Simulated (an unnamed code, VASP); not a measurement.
# One calculation of W, two programs

Contents of INCAR:

```
SYSTEM = W
  PREC = Accurate
  ENCUT = 520
  EDIFF = 1E-6
  ISMEAR = 0
  SIGMA = 0.15
  LREAL = .False.
  LASPH = .True.
  NELM = 60
  ALGO = Fast
  ISIF = 2
  LWAVE = .False.
  LCHARG = .False.
  GGA = PE
  NBANDS = 21
```

The input KPOINTS:

```
regular mesh
0
Gamma
  16 16 16
  0 0 0
```

Contents of POSCAR:

```
W
1.0
    0.0000000000     -3.1946000000      0.0000000000
   -3.1946000000      0.0000000000      0.0000000000
    0.0000000000      0.0000000000     -3.1946000000
W
2
Direct
    0.5000000000      0.5000000000      0.5000000000
    0.0000000000      0.0000000000      0.0000000000
```

Input for the unnamed code:

```yaml
crystal:
  lattice:
    - [0.0, -3.1946, 0.0]
    - [-3.1946, 0.0, 0.0]
    - [0.0, 0.0, -3.1946]
  atoms:
    - { symbol: W, position: [0.5, 0.5, 0.5] }
    - { symbol: W, position: [0.0, 0.0, 0.0] }
basis:
  ecutwfc: 420
kpoints:
  mp_grid: { grid: [16, 16, 16] }
hamiltonian:
  xc: pbe
scf:
  occupations: { method: gaussian, width: 0.15 }
output:
  forces: true
  stress: true
  eigenvalues: true
  write_density: true
  write_potential: true
  elf: true
  volumetric_format: npy
```

Alike in both runs: task single point; functional PBE; k mesh 16 × 16 × 16; occupations gaussian, width 0.15 eV; no spin polarisation.

|  | VASP | unnamed code |
| --- | --- | --- |
| version | VASP 6.6.1 | unnamed code |
| potentials or method | VASP PAW PBE potentials, release 64 (W_sv) | scalar-relativistic, plane waves, PAW |
| plane-wave cutoff (eV) | 520 | 420 |
| valence electrons in the cell | 28 | 28 |

```tsv
	VASP	unnamed code	unnamed code less VASP
gap on the k mesh at the Fermi level (eV)	none	none	-
pressure (GPa)	-2.5	-3.0	-0.51
```

A gap of «none» marks a metal or a gap that the smearing closes.

Spin-orbit coupling is off throughout.

Time and hardware:

|  | unnamed code | VASP |
| --- | --- | --- |
| wall time | 6 s | not given |
| run on | 2 threads | 1 core |
| processor | Intel Xeon at 2.5 GHz (Skylake/Cascade Lake) | AMD EPYC 9R45 (Zen 5) |
| launch command | `dft run input.yaml --threads 2 --pin off --max-ram 5120MiB --backend cpu --events-out ev --progress --plain --runs-dir out` | `mpirun -np 1 vasp_std > vasp.out` |

Each time is that of a single run on a shared host, so it is rough. A run may also have computed things that aren't shown. The unnamed code was a development build.
